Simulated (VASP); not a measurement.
# Nb (Fm-3m) in VASP: notebook

Nb is run at these levels: PBE; tasks: single point.

Everything below comes from runs of VASP 6.6.1. Logs are shortened: lines on timing, memory, paths and dates and some standing lists are left out, and cuts for length are marked.

## 1. The cell of the first run

The structure is cubic, space group Fm-3m (No. 225). Conventional cell: a = 4.197 Å, b = 4.197 Å, c = 4.197 Å, α = 90.00°, β = 90.00°, γ = 90.00°. Within 3.9 Å of Nb (site symmetry m-3m) lie 12 Nb at 2.97 Å.

This isn't the form of Nb at room conditions, which is bcc.

## 2. Single point, PBE

INCAR reads:

```
PREC     = Accurate       # precision mode
ENCUT    = 500            # plane-wave cutoff, eV
EDIFF    = 1E-6           # SCF threshold, eV
ISMEAR   = 0              # smearing method
SIGMA    = 0.1            # smearing width, eV
LREAL    = F              # projectors in reciprocal space
LASPH    = T              # aspherical terms in the spheres
NELM     = 120            # most SCF steps
ALGO     = Normal         # electronic algorithm
ISIF     = 2              # what is computed and relaxed
LWAVE    = F              # write WAVECAR
LCHARG   = F              # write CHGCAR
GGA      = PE             # functional
NBANDS   = 12             # bands
GGA_COMPAT= F
```

KPOINTS reads:

```
Automatic mesh
0
Gamma
  17 17 17
```

POSCAR reads:

```
Nb
1.0
    0.0000000000      2.0985684221      2.0985684221
    2.0985684221      0.0000000000      2.0985684221
    2.0985684221      2.0985684221      0.0000000000
Nb
1
Direct
    0.0000000000      0.0000000000      0.0000000000
```

Potentials or basis: VASP PAW PBE potentials, release 64 (Nb_sv).

Started as:

```console
> cat potpaw_PBE.64/Nb_sv/POTCAR > POTCAR
> mpirun -np 1 vasp_std > vasp.out
```

OUTCAR:

```text
PREC = Accurate
   ENCUT = 500
   EDIFF = 1E-6
   ISMEAR = 0
   LREAL = F
   LASPH = T
   NELM = 120
   ISIF = 2
   GGA = PE

 ion  position               nearest neighbor table
   1  0.000  0.000  0.000-

  LATTYP: Found a face centered cubic cell.
 ALAT       =     4.1971368442

  Lattice vectors:

 A1 = (   0.0000000000,   2.0985684221,   2.0985684221)
 A2 = (   2.0985684221,   0.0000000000,   2.0985684221)
 A3 = (   2.0985684221,   2.0985684221,   0.0000000000)

Analysis of symmetry for initial positions (statically):
=====================================================================
 Subroutine PRICEL returns:
 Original cell was already a primitive cell.

 Routine SETGRP: Setting up the symmetry group for a
 face centered cubic supercell.

 Subroutine GETGRP returns: Found 48 space group operations
 (whereof 48 operations were pure point group operations)
 out of a pool of 48 trial point group operations.

The static configuration has the point symmetry O_h .

Analysis of symmetry for dynamics (positions and initial velocities):
=====================================================================
 Subroutine PRICEL returns:
 Original cell was already a primitive cell.

 Routine SETGRP: Setting up the symmetry group for a
 face centered cubic supercell.

 Subroutine GETGRP returns: Found 48 space group operations
 (whereof 48 operations were pure point group operations)
 out of a pool of 48 trial point group operations.

The dynamic configuration has the point symmetry O_h .

 Subroutine INISYM returns: Found 48 space group operations
 (whereof 48 operations are pure point group operations),
 and found     1 'primitive' translations

----------------------------------------------------------------------------------------

                                     Primitive cell

  volume of cell :      18.4841

  direct lattice vectors                    reciprocal lattice vectors
     0.000000000  2.098568422  2.098568422    -0.238257659  0.238257659  0.238257659
     2.098568422  0.000000000  2.098568422     0.238257659 -0.238257659  0.238257659
     2.098568422  2.098568422  0.000000000     0.238257659  0.238257659 -0.238257659

  length of vectors
     2.967823924  2.967823924  2.967823924     0.412674371  0.412674371  0.412674371

  position of ions in fractional coordinates (direct lattice)
     0.000000000  0.000000000  0.000000000

  ion indices of the primitive-cell ions
   primitive index   ion index
                 1           1

----------------------------------------------------------------------------------------

 KPOINTS: Automatic mesh

Automatic generation of k-mesh.
 Grid dimensions read from file:
 generate k-points for:   17   17   17

 Generating k-lattice:

  Cartesian coordinates                     Fractional coordinates (reciprocal lattice)
    -0.014015156  0.014015156  0.014015156     0.058823529  0.000000000  0.000000000
     0.014015156 -0.014015156  0.014015156     0.000000000  0.058823529  0.000000000
     0.014015156  0.014015156 -0.014015156     0.000000000  0.000000000  0.058823529

  Length of vectors
     0.024274963  0.024274963  0.024274963

  Shift w.r.t. Gamma in fractional coordinates (k-lattice)
     0.000000000  0.000000000  0.000000000

 Subroutine IBZKPT returns following result:
 ===========================================

 Found    165 irreducible k-points:

 Following reciprocal coordinates:
            Coordinates               Weight
  0.000000  0.000000  0.000000      1.000000
  0.058824  0.000000  0.000000      8.000000
  0.117647  0.000000  0.000000      8.000000
  0.176471  0.000000  0.000000      8.000000
  0.235294  0.000000  0.000000      8.000000
  0.294118  0.000000  0.000000      8.000000
[... 16 lines left out ...]
 -0.176471  0.058824  0.000000     24.000000
 -0.117647  0.058824  0.000000     24.000000
 [... further k-points ...]
   k-points           NKPTS =    165   k-points in BZ     NKDIM =    165   number of bands    NBANDS=     12
   number of dos      NEDOS =    301   number of ions     NIONS =      1
   total plane-waves  NPLWV =  13824
   dimension x,y,z NGX =    24 NGY =   24 NGZ =   24
   dimension x,y,z NGXF=    48 NGYF=   48 NGZF=   48
   ions per type =               1
   NGX,Y,Z   is equivalent  to a cutoff of  13.44, 13.44, 13.44 a.u.
   NGXF,Y,Z  is equivalent  to a cutoff of  26.89, 26.89, 26.89 a.u.
 SYSTEM =  unknown system
   PREC   = accura    normal or accurate (medium, high low for compatibility)
   ISTART =      0    job   : 0-new  1-cont  2-samecut
   ICHARG =      2    charge: 1-file 2-atom 10-const
   ISPIN  =      1    spin polarized calculation?
   LNONCOLLINEAR =      F non collinear calculations
   LSORBIT =      F    spin-orbit coupling
   LASPH  =      T    aspherical Exc in radial PAW
   ENCUT  =  500.0 eV  36.75 Ry    6.06 a.u.   5.41  5.41  5.41*2*pi/ulx,y,z
   NELM   =    120;   NELMIN=  2; NELMDL= -5     # of ELM steps
   EDIFF  = 0.1E-05   stopping-criterion for ELM
   LREAL  =      F    real-space projection
   EDIFFG = 0.1E-04   stopping-criterion for IOM
   NSW    =      0    number of steps for IOM
   IBRION =     -1    ionic relax: 0-MD 1-quasi-New 2-CG
   NFREE  =      0    steps in history (QN), initial steepest desc. (CG)
   ISIF   =      2    stress and relaxation
   ISYM   =      2    0-nonsym 1-usesym 2-fastsym
   POTIM  = 0.5000    time-step for ionic-motion
   TEBEG  =    0.0;   TEEND  =   0.0 temperature during run
   PSTRESS=    0.0 pullay stress
   NELECT =      13.0000    total number of electrons
   NUPDOWN=      -1.0000    fix difference up-down
   EMIN   =  10.00;   EMAX   =-10.00  energy-range for DOS
   EFERMI =   0.00;   METHOD = LEGACY
   ISMEAR =     0;   SIGMA  =   0.10  broadening in eV -4-tet -1-fermi 0-gaus
   EFERMI_NEDOS =   21; number of points for ismear=-14 and -15
   IALGO  =     38    algorithm
   IMIX   =      4    mixing-type and parameters
     AMIX     =   0.40;   BMIX     =  1.00
     AMIX_MAG =   1.60;   BMIX_MAG =  1.00
  volume/ion in A,a.u.               =      18.48       124.74
  Fermi-wavevector in a.u.,A,eV,Ry     =   1.455871  2.751197 28.838359  2.119560
  Thomas-Fermi vector in A             =   2.572855
   LORBIT       =      0    0 simple, 1 ext, 2 COOP (PROOUT), +10 PAW based schemes
   GGA     = PE    functional components
   LHFCALC =     F    Hartree Fock is set to
   AEXX    =    0.0000 exact exchange contribution
   IVDW    =     0    specifies the selected vdW correction
   LEPSILON=     F    determine dielectric tensor
   LRPA    =     F    only Hartree local field effects (RPA)
 non-spin polarized calculation
 Gauss-broadening in eV      SIGMA  =   0.10
  energy-cutoff  :      500.00
  volume of cell :       18.48
 maximum number of plane-waves:       493
 NGX is ok and might be reduce to    24

 number of electron      13.0000001 magnetization

 Free energy of the ion-electron system (eV)
  ---------------------------------------------------
  ext. energy  EPLUGINS =         0.00000000
  ---------------------------------------------------
  free energy    TOTEN  =        -9.89449525 eV

  energy without entropy =       -9.88633152  energy(sigma->0) =       -9.89041338

 E-fermi :  11.1809     XC(G=0): -12.3696

 val. band max:       11.1696515338   @ k =   0.0588   0.0000   0.0000
 cond. band min:      11.1823667785   @ k =  -0.4706   0.0588   0.0000
 fundamental gap:      0.0127152447
 Fermi energy:        11.1808640005

 k-point     1 :       0.0000    0.0000    0.0000
  band No.  band energies     occupation
      1     -43.5972      2.00000
      2     -18.9560      2.00000
      3     -18.9560      2.00000
      4     -18.9560      2.00000
      5       4.9168      2.00000
      6      11.2738      0.18876
      7      11.2738      0.18876
      8      11.2738      0.18876
      9      13.9229      0.00000
     10      13.9229      0.00000
     11      23.0165      0.00000
     12      27.8602      0.00000

 k-point     2 :       0.0588    0.0000    0.0000
  band No.  band energies     occupation
      1     -43.5904      2.00000
      2     -19.0011      2.00000
      3     -18.9616      2.00000
      4     -18.9616      2.00000
      5       5.0482      2.00000
      6      11.1697      1.12599
      7      11.3346      0.02965
      8      11.3346      0.02965
      9      13.8670      0.00000
     10      13.8670      0.00000
     11      23.2834      0.00000
     12      27.2892      0.00000

 k-point     3 :       0.1176    0.0000    0.0000
  band No.  band energies     occupation
      1     -43.5709      2.00000
      2     -19.1289      2.00000
      3     -18.9774      2.00000
      4     -18.9774      2.00000
      5       5.4243      2.00000
      6      10.9085      1.99988
      7      11.4905      0.00001
      8      11.4905      0.00001
      9      13.7462      0.00000
     10      13.7462      0.00000
     11      23.9909      0.00000
     12      26.2063      0.00000
[... 286 lines left out ...]
 k-point    23 :      -0.1765    0.0588    0.0000
  band No.  band energies     occupation
      1     -43.5245      2.00000
      2     -19.4017      2.00000
      3     -19.0528      2.00000
      4     -18.9978      2.00000
      5       6.2951      2.00000
      6      10.4403      2.00000
      7      11.6827      0.00000
      8      11.7657      0.00000
      9      13.3235      0.00000
     10      14.1204      0.00000
     11      24.5150      0.00000
     12      25.8906      0.00000

 k-point    24 :      -0.1176    0.0588    0.0000
  band No.  band energies     occupation
      1     -43.5564      2.00000
      2     -19.2054      2.00000
      3     -19.0190      2.00000
      4     -18.9758      2.00000
      5       5.7033      2.00000
      6      10.7054      2.00000
      7      11.6045      0.00000
      8      11.6171      0.00000
      9      13.4153      0.00000
     10      13.9534      0.00000
     11      24.4909      0.00000
     12      25.8719      0.00000

 [... further k-points ...]

------------------------ aborting loop because EDIFF is reached ----------------------------------------

  FORCE on cell =-STRESS in cart. coord.  units (eV):
  Direction    XX          YY          ZZ          XY          YZ          ZX
  --------------------------------------------------------------------------------------
  -------------------------------------------------------------------------------------
  Total        0.2514192      0.2514192      0.2514192      0.0000000      0.0000000      0.0000000
  in kB       21.7926277     21.7926277     21.7926277      0.0000000      0.0000000      0.0000000
  external PRESSURE =      21.7926277 kB  Pullay stress =       0.0000000 kB

 VOLUME and BASIS-vectors are now :
 -----------------------------------------------------------------------------
  energy-cutoff  :      500.00
  volume of cell :       18.48
      direct lattice vectors                 reciprocal lattice vectors
     0.000000000  2.098568422  2.098568422    -0.238257659  0.238257659  0.238257659
     2.098568422  0.000000000  2.098568422     0.238257659 -0.238257659  0.238257659
     2.098568422  2.098568422  0.000000000     0.238257659  0.238257659 -0.238257659

 POSITION                                       TOTAL-FORCE (eV/Angst)
 -----------------------------------------------------------------------------------
      0.00000      0.00000      0.00000         0.000000     -0.000000     -0.000000
 -----------------------------------------------------------------------------------
    total drift:                                0.000000      0.000000      0.000000

  FREE ENERGIE OF THE ION-ELECTRON SYSTEM (eV)
  ---------------------------------------------------
  free  energy   TOTEN  =        -9.8944952466 eV

  energy  without entropy=       -9.8863315165  energy(sigma->0) =       -9.89041338
```

Wall time 27 s (1 thread of Intel Xeon (Emerald Rapids), shared host); peak memory 0.16 GiB.

What came out:

- Free energy: -9.8945 eV
- Pressure: 2.2 GPa
- Band gap on the k mesh: zero (an odd number of electrons rules out a gap without spin polarisation)

## 3. Single point, PBE

This run uses another cell than the first one, of 18.77 Å³/atom.

INCAR reads:

```
SYSTEM = Nb
PREC = Accurate
ENCUT = 500
EDIFF = 1E-6
ISMEAR = 0
SIGMA = 0.1
LREAL = .FALSE.
LASPH = .TRUE.
NELM = 120
ALGO = Normal
ISIF = 2
LWAVE = .FALSE.
LCHARG = .FALSE.
GGA = PE
NBANDS = 12
GGA_COMPAT = .FALSE.
```

KPOINTS reads:

```
Automatic mesh
0
G
  17 17 17
  0 0 0
```

POSCAR reads:

```
Nb
1.0
    0.0000000000      2.1091674323      2.1091674323
    2.1091674323      0.0000000000      2.1091674323
    2.1091674323      2.1091674323      0.0000000000
Nb
1
Direct
    0.0000000000      0.0000000000      0.0000000000
```

Potentials or basis: VASP PAW PBE potentials, release 64 (Nb_sv).

Started as:

```console
> cat potpaw_PBE.64/Nb_sv/POTCAR > POTCAR
> mpirun -np 1 vasp_std > vasp.out
```

Wall time 28 s (1 thread of Intel Xeon 8481C, shared host); peak memory 0.16 GiB.

It converged, with:

```
Free energy            : -9.8963 eV
Pressure               : -0.3 GPa
Band gap on the k mesh : zero (an odd number of electrons rules out a gap without spin polarisation)
```

Levels at points of the mesh, in eV from the Fermi level:
| k point | band 3 | band 4 | band 5 | band 6 | band 7 | band 8 | band 9 | band 10 |
| --- | --- | --- | --- | --- | --- | --- | --- | --- |
| (0.00, 0.00, 0.00) | -30.18 | -30.18 | -6.23 | 0.10 | 0.10 | 0.10 | 2.70 | 2.70 |

The gap in the log of VASP goes by the Fermi energy; the results here count the filled bands.